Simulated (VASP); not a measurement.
# Si3C4 in VASP: single point with PBE

Aim: the single point of Si3C4 with PBE.

Program: VASP 6.6.1. These are calculated values, not measurements. Logs are shortened: lines on timing, memory, paths and dates and some standing lists are left out, and cuts for length are marked.

## (1) The cell of the first run

The typed cell holds 7 atoms: a = 3.935 Å, b = 3.935 Å, c = 3.935 Å, α = 90.01°, β = 90.01°, γ = 90.01°.

The cell was generated, and may not be a known phase.

## (2) Single point, PBE

Contents of INCAR:

```
ALGO = Normal
EDIFF = 1E-6
ENCUT = 600
GGA = PE
GGA_COMPAT = F
ISIF = 2
ISMEAR = 0
LASPH = T
LCHARG = F
LREAL = F
LWAVE = F
NBANDS = 23
NELM = 120
PREC = Accurate
SIGMA = 0.2
```

Contents of KPOINTS:

```
k-points
0
Gamma
  4 4 4
```

Contents of POSCAR:

```
Si3C4
1.0
    2.7823172423      1.6063716075      2.2713468594
   -2.7823172423      1.6063716075      2.2713468594
    0.0000000000     -3.2127432190      2.2713468566
Si C
3 4
Direct
    0.5000000000      0.5000000000      0.0000000000
    0.0000000000      0.5000000000      0.5000000000
    0.5000000000      0.0000000000      0.5000000000
    0.0000000000      0.0000000000      0.5000000000
    0.5000000000      0.0000000000      0.0000000000
    0.0000000000      0.5000000000      0.0000000000
    0.0000000000      0.0000000000      0.0000000000
```

Potentials or basis: VASP PAW PBE potentials, release 64 (Si, C).

Run with:

```
$ cat potpaw_PBE.64/Si/POTCAR potpaw_PBE.64/C/POTCAR > POTCAR
$ mpirun -np 1 vasp_std > vasp.out
```

OUTCAR:

```text
EDIFF = 1E-6
   ENCUT = 600
   GGA = PE
   ISIF = 2
   ISMEAR = 0
   LASPH = T
   LREAL = F
   NELM = 120
   PREC = Accurate

 ion  position               nearest neighbor table
   1  0.500  0.500  0.000-   5 1.97   6 1.97   5 1.97   6 1.97   2 2.78   3 2.78   3 2.78   2 2.78
                             3 2.78   2 2.78   3 2.78   2 2.78
   2  0.000  0.500  0.500-   4 1.97   4 1.97   6 1.97   6 1.97   3 2.78   3 2.78   1 2.78   1 2.78
                             3 2.78   3 2.78   1 2.78   1 2.78
   3  0.500  0.000  0.500-   4 1.97   4 1.97   5 1.97   5 1.97   2 2.78   2 2.78   1 2.78   1 2.78
                             2 2.78   2 2.78   1 2.78   1 2.78
   4  0.000  0.000  0.500-   2 1.97   3 1.97   2 1.97   3 1.97   7 1.97   7 1.97
   5  0.500  0.000  0.000-   1 1.97   7 1.97   1 1.97   7 1.97   3 1.97   3 1.97
   6  0.000  0.500  0.000-   1 1.97   7 1.97   7 1.97   1 1.97   2 1.97   2 1.97
   7  0.000  0.000  0.000-   5 1.97   6 1.97   6 1.97   5 1.97   4 1.97   4 1.97

  LATTYP: Found a trigonal (rhomboedric) cell.
 ALAT       =     3.9345565867
 COS(alpha) =    -0.0001190473

  Lattice vectors:

 A1 = (   2.7823172423,   1.6063716075,   2.2713468594)
 A2 = (  -2.7823172423,   1.6063716075,   2.2713468594)
 A3 = (   0.0000000000,  -3.2127432190,   2.2713468566)

Analysis of symmetry for initial positions (statically):
=====================================================================
 Subroutine PRICEL returns:
 Original cell was already a primitive cell.

 Routine SETGRP: Setting up the symmetry group for a
 trigonal (rhombohedral) supercell.

 Subroutine GETGRP returns: Found 12 space group operations
 (whereof 12 operations were pure point group operations)
 out of a pool of 12 trial point group operations.

The static configuration has the point symmetry D_3d.

Analysis of symmetry for dynamics (positions and initial velocities):
=====================================================================
 Subroutine PRICEL returns:
 Original cell was already a primitive cell.

 Routine SETGRP: Setting up the symmetry group for a
 trigonal (rhombohedral) supercell.

 Subroutine GETGRP returns: Found 12 space group operations
 (whereof 12 operations were pure point group operations)
 out of a pool of 12 trial point group operations.

The dynamic configuration has the point symmetry D_3d.

 Subroutine INISYM returns: Found 12 space group operations
 (whereof 12 operations are pure point group operations),
 and found     1 'primitive' translations

----------------------------------------------------------------------------------------

                                     Primitive cell

  volume of cell :      60.9098

  direct lattice vectors                    reciprocal lattice vectors
     2.782317242  1.606371608  2.271346859     0.179706323  0.103753494  0.146755804
    -2.782317242  1.606371608  2.271346859    -0.179706323  0.103753494  0.146755804
     0.000000000 -3.212743219  2.271346857     0.000000000 -0.207506988  0.146755803

  length of vectors
     3.934556587  3.934556587  3.934556587     0.254158249  0.254158249  0.254158249

  position of ions in fractional coordinates (direct lattice)
     0.500000000  0.500000000  1.000000000
     0.000000000  0.500000000  0.500000000
     0.500000000  0.000000000  0.500000000
     0.000000000  0.000000000  0.500000000
     0.500000000  1.000000000  1.000000000
     1.000000000  0.500000000  1.000000000
     0.000000000  0.000000000  0.000000000

  ion indices of the primitive-cell ions
   primitive index   ion index
                 1           1
                 2           2
                 3           3
                 4           4
                 5           5
                 6           6
                 7           7

----------------------------------------------------------------------------------------

 KPOINTS: k-points

Automatic generation of k-mesh.
 Grid dimensions read from file:
 generate k-points for:    4    4    4

 Generating k-lattice:

  Cartesian coordinates                     Fractional coordinates (reciprocal lattice)
     0.044926581  0.025938373  0.036688951     0.250000000 -0.000000000  0.000000000
    -0.044926581  0.025938373  0.036688951    -0.000000000  0.250000000  0.000000000
     0.000000000 -0.051876747  0.036688951    -0.000000000 -0.000000000  0.250000000

  Length of vectors
     0.063539562  0.063539562  0.063539562

  Shift w.r.t. Gamma in fractional coordinates (k-lattice)
     0.000000000  0.000000000  0.000000000

 Subroutine IBZKPT returns following result:
 ===========================================

 Found     13 irreducible k-points:

 Following reciprocal coordinates:
            Coordinates               Weight
  0.000000  0.000000  0.000000      1.000000
  0.250000  0.000000 -0.000000      6.000000
  0.500000  0.000000 -0.000000      3.000000
  0.250000  0.250000  0.000000      6.000000
  0.500000  0.250000 -0.000000     12.000000
 -0.250000  0.250000  0.000000      6.000000
  0.500000  0.500000  0.000000      3.000000
  0.250000  0.250000  0.250000      2.000000
  0.500000  0.250000  0.250000      6.000000
 -0.250000  0.250000  0.250000      6.000000
  0.500000  0.500000  0.250000      6.000000
 -0.250000  0.500000  0.250000      6.000000
  0.500000  0.500000  0.500000      1.000000
   k-points           NKPTS =     13   k-points in BZ     NKDIM =     13   number of bands    NBANDS=     23
   number of dos      NEDOS =    301   number of ions     NIONS =      7
   total plane-waves  NPLWV =  32768
   dimension x,y,z NGX =    32 NGY =   32 NGZ =   32
   dimension x,y,z NGXF=    64 NGYF=   64 NGZF=   64
   ions per type =               3   4
   NGX,Y,Z   is equivalent  to a cutoff of  13.52, 13.52, 13.52 a.u.
   NGXF,Y,Z  is equivalent  to a cutoff of  27.04, 27.04, 27.04 a.u.
 SYSTEM =  unknown system
   PREC   = accura    normal or accurate (medium, high low for compatibility)
   ISTART =      0    job   : 0-new  1-cont  2-samecut
   ICHARG =      2    charge: 1-file 2-atom 10-const
   ISPIN  =      1    spin polarized calculation?
   LNONCOLLINEAR =      F non collinear calculations
   LSORBIT =      F    spin-orbit coupling
   LASPH  =      T    aspherical Exc in radial PAW
   ENCUT  =  600.0 eV  44.10 Ry    6.64 a.u.   7.86  7.86  7.86*2*pi/ulx,y,z
   NELM   =    120;   NELMIN=  2; NELMDL= -5     # of ELM steps
   EDIFF  = 0.1E-05   stopping-criterion for ELM
   LREAL  =      F    real-space projection
   EDIFFG = 0.1E-04   stopping-criterion for IOM
   NSW    =      0    number of steps for IOM
   IBRION =     -1    ionic relax: 0-MD 1-quasi-New 2-CG
   NFREE  =      0    steps in history (QN), initial steepest desc. (CG)
   ISIF   =      2    stress and relaxation
   ISYM   =      2    0-nonsym 1-usesym 2-fastsym
   POTIM  = 0.5000    time-step for ionic-motion
   TEBEG  =    0.0;   TEEND  =   0.0 temperature during run
   PSTRESS=    0.0 pullay stress
   NELECT =      28.0000    total number of electrons
   NUPDOWN=      -1.0000    fix difference up-down
   EMIN   =  10.00;   EMAX   =-10.00  energy-range for DOS
   EFERMI =   0.00;   METHOD = LEGACY
   ISMEAR =     0;   SIGMA  =   0.20  broadening in eV -4-tet -1-fermi 0-gaus
   EFERMI_NEDOS =   21; number of points for ismear=-14 and -15
   IALGO  =     38    algorithm
   IMIX   =      4    mixing-type and parameters
     AMIX     =   0.40;   BMIX     =  1.00
     AMIX_MAG =   1.60;   BMIX_MAG =  1.00
  volume/ion in A,a.u.               =       8.70        58.72
  Fermi-wavevector in a.u.,A,eV,Ry     =   1.263470  2.387613 21.719759  1.596357
  Thomas-Fermi vector in A             =   2.396826
   LORBIT       =      0    0 simple, 1 ext, 2 COOP (PROOUT), +10 PAW based schemes
   GGA     = PE    functional components
   LHFCALC =     F    Hartree Fock is set to
   AEXX    =    0.0000 exact exchange contribution
   IVDW    =     0    specifies the selected vdW correction
   LEPSILON=     F    determine dielectric tensor
   LRPA    =     F    only Hartree local field effects (RPA)
 non-spin polarized calculation
 Gauss-broadening in eV      SIGMA  =   0.20
  energy-cutoff  :      600.00
  volume of cell :       60.91
 maximum number of plane-waves:      2048
   NGX = 15   NGY = 15   NGZ = 15

 number of electron      28.0000002 magnetization

 Free energy of the ion-electron system (eV)
  ---------------------------------------------------
  ext. energy  EPLUGINS =         0.00000000
  ---------------------------------------------------
  free energy    TOTEN  =       -43.32651275 eV

  energy without entropy =      -43.26617336  energy(sigma->0) =      -43.29634305

 E-fermi :  11.5267     XC(G=0): -12.3936

 val. band max:       11.4538483432   @ k =   0.5000   0.2500   0.2500
 cond. band min:      11.5272322725   @ k =   0.5000   0.5000   0.5000
 fundamental gap:      0.0733839293
 Fermi energy:        11.5267052591

 k-point     1 :       0.0000    0.0000    0.0000
  band No.  band energies     occupation
      1      -7.3731      2.00000
      2      -0.4578      2.00000
      3      -0.4578      2.00000
      4       1.6067      2.00000
      5       1.6067      2.00000
      6       1.6070      2.00000
[... 15 lines left out ...]
     22      15.4349      0.00000
     23      19.5031      0.00000

 k-point     2 :       0.2500    0.0000   -0.0000
  band No.  band energies     occupation
      1      -6.8822      2.00000
      2      -2.6686      2.00000
      3      -0.1664      2.00000
      4       1.9814      2.00000
      5       2.0590      2.00000
      6       2.0591      2.00000
[... 15 lines left out ...]
     22      18.1551      0.00000
     23      18.1558      0.00000
[... 258 lines left out ...]
     22      17.8448      0.00000
     23      17.9107      0.00000

 k-point    13 :       0.5000    0.5000    0.5000
  band No.  band energies     occupation
      1      -2.4723      2.00000
      2      -2.4723      2.00000
      3      -2.4709      2.00000
      4      -2.0379      2.00000
      5       0.1988      2.00000
      6       0.1988      2.00000
[... 15 lines left out ...]
     22      17.2532      0.00000
     23      17.2532      0.00000

------------------------ aborting loop because EDIFF is reached ----------------------------------------

  FORCE on cell =-STRESS in cart. coord.  units (eV):
  Direction    XX          YY          ZZ          XY          YZ          ZX
  --------------------------------------------------------------------------------------
  -------------------------------------------------------------------------------------
  Total       -0.0308880     -0.0308880     -0.0133474      0.0000000     -0.0000000      0.0000000
  in kB       -0.8124794     -0.8124794     -0.3510910      0.0000000     -0.0000000      0.0000000
  external PRESSURE =      -0.6586833 kB  Pullay stress =       0.0000000 kB

 VOLUME and BASIS-vectors are now :
 -----------------------------------------------------------------------------
  energy-cutoff  :      600.00
  volume of cell :       60.91
      direct lattice vectors                 reciprocal lattice vectors
     2.782317242  1.606371608  2.271346859     0.179706323  0.103753494  0.146755804
    -2.782317242  1.606371608  2.271346859    -0.179706323  0.103753494  0.146755804
     0.000000000 -3.212743219  2.271346857     0.000000000 -0.207506988  0.146755803

 POSITION                                       TOTAL-FORCE (eV/Angst)
 -----------------------------------------------------------------------------------
      0.00000      1.60637      2.27135        -0.000000      0.000000      0.000000
     -1.39116     -0.80319      2.27135         0.000000     -0.000000      0.000000
      1.39116     -0.80319      2.27135        -0.000000     -0.000000     -0.000000
      0.00000     -1.60637      1.13567        -0.000000      0.000000     -0.000000
      1.39116      0.80319      1.13567         0.000000      0.000000      0.000000
     -1.39116      0.80319      1.13567        -0.000000     -0.000000      0.000000
      0.00000      0.00000      0.00000         0.000000     -0.000000      0.000000
 -----------------------------------------------------------------------------------
    total drift:                               -0.000000     -0.000000      0.000000

  FREE ENERGIE OF THE ION-ELECTRON SYSTEM (eV)
  ---------------------------------------------------
  free  energy   TOTEN  =       -43.3265127477 eV

  energy  without entropy=      -43.2661733609  energy(sigma->0) =      -43.29634305
```

Wall time 18 s (1 thread of Intel Xeon 8481C, shared host); peak memory 0.17 GiB.

What came out:

- Free energy: -43.3265 eV
- Pressure: -0.1 GPa
- Band gap on the k mesh: zero (bands 14 and 15 overlap by 1.14 eV)

Caveat: the k points lie up to 0.40 Å⁻¹ apart, too coarse for converged energies and pressures of a metal.

The gap in the log of VASP goes by the Fermi energy; the results here count the filled bands.